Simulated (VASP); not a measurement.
# Mg2BeS3 (Pmmm) in VASP: notebook, part 2 of 2

VASP 6.6.1.

### Step 3. Relaxation of cell and atoms, PBE

This run uses another cell than the first one, of 20.45 Å³/atom.

Contents of INCAR:

```
PREC = Accurate ; ENCUT = 600
EDIFF = 1E-7 ; ISMEAR = 0
SIGMA = 0.15 ; LREAL = False
LASPH = True ; NELM = 120
ALGO = Normal ; ISIF = 3
LWAVE = False ; LCHARG = False
GGA = PE ; IBRION = 2
NSW = 36 ; EDIFFG = -0.08
GGA_COMPAT = False ; NELMIN = 4
```

Contents of KPOINTS:

```
regular mesh
0
Gamma
  3 3 2
```

Contents of POSCAR:

```
Mg2BeS3
1.0
    3.8404324900      0.0000000000      0.0000000000
    0.0000000000      4.4179324000      0.0000000000
    0.0000000000      0.0000000000      7.2300589400
Mg Be S
2 1 3
Direct
    0.5000000000      0.0000000000      0.7271615300
    0.5000000000      0.0000000000      0.2728384700
    0.0000000000      0.0000000000      0.5000000000
    0.2546919400      0.5000000000      0.5000000000
    0.7453080600      0.5000000000      0.5000000000
    0.5000000000      0.5000000000      0.0000000000
```

Potentials or basis: VASP PAW PBE potentials, release 64 (Mg, Be, S).

The run is started by

```sh
$ cat potpaw_PBE.64/Mg/POTCAR potpaw_PBE.64/Be/POTCAR potpaw_PBE.64/S/POTCAR > POTCAR
$ mpirun -np 1 vasp_std > vasp.out
```

OUTCAR:

```text
PREC = Accurate
   ENCUT = 600
   EDIFF = 1E-7
   ISMEAR = 0
   LREAL = False
   LASPH = True
   NELM = 120
   ISIF = 3
   GGA = PE
   IBRION = 2
   NSW = 36
   EDIFFG = -0.08
   NELMIN = 4

 ion  position               nearest neighbor table
   1  0.500  0.000  0.727-   3 2.53   3 2.53   5 2.91   4 2.91   5 2.91   4 2.91   6 2.96   6 2.96
                             2 3.28
   2  0.500  0.000  0.273-   3 2.53   3 2.53   5 2.91   4 2.91   5 2.91   4 2.91   6 2.96   6 2.96
                             1 3.28
   3  0.000  0.000  0.500-   4 2.42   5 2.42   4 2.42   5 2.42   1 2.53   2 2.53   1 2.53   2 2.53

   4  0.255  0.500  0.500-   5 1.88   5 1.96   3 2.42   3 2.42   1 2.91   2 2.91   1 2.91   2 2.91

   5  0.745  0.500  0.500-   4 1.88   4 1.96   3 2.42   3 2.42   2 2.91   1 2.91   2 2.91   1 2.91

   6  0.500  0.500  0.000-   1 2.96   2 2.96   1 2.96   2 2.96

  LATTYP: Found a simple orthorhombic cell.
 ALAT       =     3.8404324900
 B/A-ratio  =     1.1503736653
 C/A-ratio  =     1.8826158144

  Lattice vectors:

 A1 = (   3.8404324900,   0.0000000000,   0.0000000000)
 A2 = (   0.0000000000,   4.4179324000,   0.0000000000)
 A3 = (   0.0000000000,   0.0000000000,   7.2300589400)

Analysis of symmetry for initial positions (statically):
=====================================================================
 Subroutine PRICEL returns:
 Original cell was already a primitive cell.

 Routine SETGRP: Setting up the symmetry group for a
 simple orthorhombic supercell.

 Subroutine GETGRP returns: Found  8 space group operations
 (whereof  8 operations were pure point group operations)
 out of a pool of  8 trial point group operations.

The static configuration has the point symmetry D_2h.

Analysis of symmetry for dynamics (positions and initial velocities):
=====================================================================
 Subroutine PRICEL returns:
 Original cell was already a primitive cell.

 Routine SETGRP: Setting up the symmetry group for a
 simple orthorhombic supercell.

 Subroutine GETGRP returns: Found  8 space group operations
 (whereof  8 operations were pure point group operations)
 out of a pool of  8 trial point group operations.

The dynamic configuration has the point symmetry D_2h.

 Subroutine INISYM returns: Found  8 space group operations
 (whereof  8 operations are pure point group operations),
 and found     1 'primitive' translations

----------------------------------------------------------------------------------------

                                     Primitive cell

  volume of cell :     122.6708

  direct lattice vectors                    reciprocal lattice vectors
     3.840432490  0.000000000  0.000000000     0.260387340  0.000000000  0.000000000
     0.000000000  4.417932400  0.000000000     0.000000000  0.226350227  0.000000000
     0.000000000  0.000000000  7.230058940     0.000000000  0.000000000  0.138311459

  length of vectors
     3.840432490  4.417932400  7.230058940     0.260387340  0.226350227  0.138311459

  position of ions in fractional coordinates (direct lattice)
     0.500000000  0.000000000  0.727161530
     0.500000000  0.000000000  0.272838470
     0.000000000  0.000000000  0.500000000
     0.254691940  0.500000000  0.500000000
     0.745308060  0.500000000  0.500000000
     0.500000000  0.500000000  0.000000000

  ion indices of the primitive-cell ions
   primitive index   ion index
                 1           1
                 2           2
[... 38 lines left out ...]
  0.333333  0.000000  0.500000      2.000000
  0.000000  0.333333  0.500000      2.000000
  0.333333  0.333333  0.500000      4.000000
   k-points           NKPTS =      8   k-points in BZ     NKDIM =      8   number of bands    NBANDS=     16
   number of dos      NEDOS =    301   number of ions     NIONS =      6
   total plane-waves  NPLWV =  69120
   dimension x,y,z NGX =    32 NGY =   36 NGZ =   60
   dimension x,y,z NGXF=    64 NGYF=   72 NGZF=  120
   ions per type =               2   1   3
   NGX,Y,Z   is equivalent  to a cutoff of  13.85, 13.55, 13.80 a.u.
   NGXF,Y,Z  is equivalent  to a cutoff of  27.70, 27.09, 27.59 a.u.
 SYSTEM =  unknown system
   PREC   = accura    normal or accurate (medium, high low for compatibility)
   ISTART =      0    job   : 0-new  1-cont  2-samecut
   ICHARG =      2    charge: 1-file 2-atom 10-const
   ISPIN  =      1    spin polarized calculation?
   LNONCOLLINEAR =      F non collinear calculations
   LSORBIT =      F    spin-orbit coupling
   LASPH  =      T    aspherical Exc in radial PAW
   ENCUT  =  600.0 eV  44.10 Ry    6.64 a.u.   7.67  8.82 14.44*2*pi/ulx,y,z
   NELM   =    120;   NELMIN=  4; NELMDL= -5     # of ELM steps
   EDIFF  = 0.1E-06   stopping-criterion for ELM
   LREAL  =      F    real-space projection
   EDIFFG = -.8E-01   stopping-criterion for IOM
   NSW    =     36    number of steps for IOM
   IBRION =      2    ionic relax: 0-MD 1-quasi-New 2-CG
   NFREE  =      1    steps in history (QN), initial steepest desc. (CG)
   ISIF   =      3    stress and relaxation
   ISYM   =      2    0-nonsym 1-usesym 2-fastsym
   POTIM  = 0.5000    time-step for ionic-motion
   TEBEG  =    0.0;   TEEND  =   0.0 temperature during run
   PSTRESS=    0.0 pullay stress
   NELECT =      24.0000    total number of electrons
   NUPDOWN=      -1.0000    fix difference up-down
   EMIN   =  10.00;   EMAX   =-10.00  energy-range for DOS
   EFERMI =   0.00;   METHOD = LEGACY
   ISMEAR =     0;   SIGMA  =   0.15  broadening in eV -4-tet -1-fermi 0-gaus
   EFERMI_NEDOS =   21; number of points for ismear=-14 and -15
   IALGO  =     38    algorithm
   IMIX   =      4    mixing-type and parameters
     AMIX     =   0.40;   BMIX     =  1.00
     AMIX_MAG =   1.60;   BMIX_MAG =  1.00
  volume/ion in A,a.u.               =      20.45       137.97
  Fermi-wavevector in a.u.,A,eV,Ry     =   0.950382  1.795962 12.289137  0.903226
  Thomas-Fermi vector in A             =   2.078754
   LORBIT       =      0    0 simple, 1 ext, 2 COOP (PROOUT), +10 PAW based schemes
   GGA     = PE    functional components
   LHFCALC =     F    Hartree Fock is set to
   AEXX    =    0.0000 exact exchange contribution
   IVDW    =     0    specifies the selected vdW correction
   LEPSILON=     F    determine dielectric tensor
   LRPA    =     F    only Hartree local field effects (RPA)
 conjugate gradient relaxation of ions
 non-spin polarized calculation
 Gauss-broadening in eV      SIGMA  =   0.15
  energy-cutoff  :      600.00
  volume of cell :      122.67
 maximum number of plane-waves:      4112
 NGX is ok and might be reduce to    32

--------------------------------------- Ionic step        1  -------------------------------------------

 number of electron      24.0000001 magnetization

 Free energy of the ion-electron system (eV)
  ---------------------------------------------------
  ext. energy  EPLUGINS =         0.00000000
  ---------------------------------------------------
  free energy    TOTEN  =       -16.37779136 eV

  energy without entropy =      -16.30555753  energy(sigma->0) =      -16.34167445

------------------------ aborting loop because EDIFF is reached ----------------------------------------

  FORCE on cell =-STRESS in cart. coord.  units (eV):
  Direction    XX          YY          ZZ          XY          YZ          ZX
  --------------------------------------------------------------------------------------
  -------------------------------------------------------------------------------------
  Total       20.1037561     -4.3081198     -0.2708028     -0.0000000      0.0000000      0.0000000
  in kB      262.5709948    -56.2674603     -3.5368991     -0.0000000      0.0000000      0.0000000
  external PRESSURE =      67.5888785 kB  Pullay stress =       0.0000000 kB
[... 101 lines left out ...]
  FREE ENERGIE OF THE ION-ELECTRON SYSTEM (eV)
  ---------------------------------------------------
  free  energy   TOTEN  =       -19.9303656055 eV

  energy  without entropy=      -19.8662229244  energy(sigma->0) =      -19.89829426

[... ionic steps 4 to 13 ...]

--------------------------------------- Ionic step       14  -------------------------------------------

 number of electron      24.0000012 magnetization

------------------------ aborting loop because EDIFF is reached ----------------------------------------
[... 75 lines left out ...]
--------------------------------------- Ionic step       16  -------------------------------------------

 number of electron      24.0000012 magnetization

 Free energy of the ion-electron system (eV)
  ---------------------------------------------------
  ext. energy  EPLUGINS =         0.00000000
  ---------------------------------------------------
  free energy    TOTEN  =       -23.60317003 eV

  energy without entropy =      -23.60317003  energy(sigma->0) =      -23.60317003

 E-fermi :   2.6327     XC(G=0):  -7.7759

 val. band max:        2.0026380835   @ k =   0.0000   0.3333   0.0000
 cond. band min:       3.2662078801   @ k =   0.0000   0.3333   0.5000
 fundamental gap:      1.2635697967
 Fermi energy:         2.6326687465

 k-point     1 :       0.0000    0.0000    0.0000
  band No.  band energies     occupation
      1     -11.4649      2.00000
      2     -10.1702      2.00000
      3     -10.0147      2.00000
      4      -3.8948      2.00000
      5      -3.0460      2.00000
      6      -0.3969      2.00000
[... 174 lines left out ...]
  FREE ENERGIE OF THE ION-ELECTRON SYSTEM (eV)
  ---------------------------------------------------
  free  energy   TOTEN  =       -23.6031700280 eV

  energy  without entropy=      -23.6031700276  energy(sigma->0) =      -23.60317003

 reached required accuracy - stopping structural energy minimisation
```

It took 7.5 min on 1 thread of Intel Xeon 8481C, shared host; peak memory 0.27 GiB.

What came out:

* Free energy: -23.6032 eV
* Relaxed volume: 23.30 Å³/atom
* Relaxed cell: a = 6.337 Å, b = 3.277 Å, c = 6.733 Å, α = 90.00°, β = 90.00°, γ = 90.00°
* Space group after relaxing (to 0.1 Å): Pmmm (No. 47)
* Energy gained by relaxing: 1204.2 meV/atom
* Ionic steps: 16
* Pressure after relaxing: 0.0 GPa
* Largest force after relaxing: 0.022 eV/Å
* Band gap on the k mesh: 1.26 eV (least direct gap 1.33 eV)

Forces on the atoms (eV/Å):
```
Mg   0.000  0.000  0.022
Mg   0.000  0.000 -0.022
Be   0.000  0.000  0.000
S    0.006  0.000  0.000
S   -0.006  0.000  0.000
S    0.000  0.000  0.000
```

Stress tensor (GPa, compression positive):
```
 0.01  0.00  0.00
 0.00 -0.13  0.00
 0.00  0.00  0.16
```

Step by step:
```tsv
step	energy change (eV)	largest force (eV/Å)	pressure (GPa)	volume (Å³)
1	0.0000	1.9961	6.76	122.67
2	-2.6708	1.3913	-3.80	137.26
3	-3.5526	2.3943	-4.39	155.25
4	-3.7124	2.8377	-0.05	182.94
5	-3.9853	3.0034	-2.16	173.62
6	-5.3201	2.8385	-0.91	168.41
7	-5.5680	2.4918	-2.07	170.18
8	-5.5641	2.3402	-2.33	170.83
9	-6.7701	0.9740	-2.28	155.46
10	-7.0751	0.3044	-0.62	144.00
11	-7.0627	0.8027	0.39	136.14
12	-7.2007	0.5228	-0.31	140.22
13	-7.2236	0.0185	0.44	138.83
14	-7.2239	0.0390	0.36	138.97
15	-7.2245	0.0097	-0.26	140.47
16	-7.2254	0.0223	0.01	139.80
```

Final structure:
```
Mg Be S
1.0
     6.33682    0.00000    0.00000
     0.00000    3.27654    0.00000
     0.00000    0.00000    6.73333
Mg Be S
2 1 3
Cartesian
  3.1684 0.0000 4.9647
  3.1684 0.0000 1.7686
  0.0000 0.0000 3.3667
  1.5020 1.6383 3.3667
  4.8349 1.6383 3.3667
  3.1684 1.6383 0.0000
```

Levels at points of the mesh, in eV from the valence-band top:
| k point | band 9 | band 10 | band 11 | band 12 | band 13 | band 14 | band 15 | band 16 |
| --- | --- | --- | --- | --- | --- | --- | --- | --- |
| (0.00, 0.00, 0.00) | -1.74 | -0.81 | -0.20 | -0.09 | 2.05 | 3.09 | 3.98 | 5.12 |
| (0.00, 0.00, 0.50) | -1.03 | -0.88 | -0.20 | -0.11 | 1.95 | 2.94 | 4.44 | 4.46 |

Caveat: the k points lie up to 0.64 Å⁻¹ apart in the final cell; a cell axis changed by over 15 % at a fixed basis, so the end point is rough. A k mesh can miss the band edges.
